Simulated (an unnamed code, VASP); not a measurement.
One calculation of LiOsRu3, two programs

The input INCAR:

```
  PREC = Accurate
  ENCUT = 880
  EDIFF = 1E-6
  ISMEAR = 0
  SIGMA = 0.1
  LREAL = F
  LASPH = T
  NELM = 120
  ALGO = Normal
  ISIF = 2
  LWAVE = F
  LCHARG = F
  GGA = PE
  NBANDS = 42
  GGA_COMPAT = F
```

File KPOINTS:

```
regular mesh
0
Gamma
  6 6 6
```

Contents of POSCAR:

```
LiOsRu3
1.0
    3.7939624285      0.0000000000      0.0000000000
    0.0000000000      3.7939624285      0.0000000000
    0.0000000000      0.0000000000      3.8415058174
Li Ru Os
1 3 1
Direct
    0.0000000000      0.0000000000      0.0000000000
    0.5000000000      0.5000000000      0.9750000000
    0.0000000000      0.5000000000      0.4850000000
    0.5000000000      0.0000000000      0.4850000000
    0.5000000000      0.5000000000      0.5150000000
```

Input for the unnamed code:

```yaml
crystal:
  lattice:
    - [3.7939624285, 0.0, 0.0]
    - [0.0, 3.7939624285, 0.0]
    - [0.0, 0.0, 3.8415058174]
  atoms:
    - { symbol: Li, position: [0.0, 0.0, 0.0] }
    - { symbol: Ru, position: [0.5, 0.5, 0.975] }
    - { symbol: Ru, position: [0.0, 0.5, 0.485] }
    - { symbol: Ru, position: [0.5, 0.0, 0.485] }
    - { symbol: Os, position: [0.5, 0.5, 0.515] }
basis:
  ecutwfc: 420
kpoints:
  mp_grid: { grid: [6, 6, 6] }
hamiltonian:
  xc: pbe
scf:
  occupations: { method: gaussian, width: 0.1 }
  lower_state_search: "off"
output:
  forces: true
  stress: true
  eigenvalues: true
```

Alike in both runs: task single point; functional PBE; k mesh 6 × 6 × 6; occupations gaussian, width 0.1 eV; no spin polarisation.

|  | VASP | unnamed code |
| --- | --- | --- |
| version | VASP 6.6.1 | unnamed code |
| potentials or method | VASP PAW PBE potentials, release 64 (Li_sv, Ru_sv, Os_sv_GW) | scalar-relativistic, plane waves, PAW |
| plane-wave cutoff (eV) | 880 | 420 |
| valence electrons in the cell | 67 | 67 |

|  | VASP | unnamed code | unnamed code less VASP |
| --- | --- | --- | --- |
| gap on the k mesh at the Fermi level (eV) | none | none | - |
| rms of the force components (eV/Å) | 8.718 | 8.621 | -0.0972 |

Atom by atom the forces differ by 0.100 eV/Å (rms over components). A gap of «none» marks a metal or a gap that the smearing closes. The functional is the same, so the differences come from potentials, cutoffs and numerics.

Spin-orbit coupling is off throughout.

Run times:

- unnamed code: 10 s of wall time on 1 thread of an Arm Neoverse V1, started by `dft run input.yaml --threads 1 --pin off --max-ram 2560MiB --backend cpu --events-out ev --progress --plain --runs-dir out`.

Each run was timed once on a host shared with other jobs, which can slow it. A run may also have computed things that aren't shown. The unnamed code was a development build. These times show the scale of the cost.
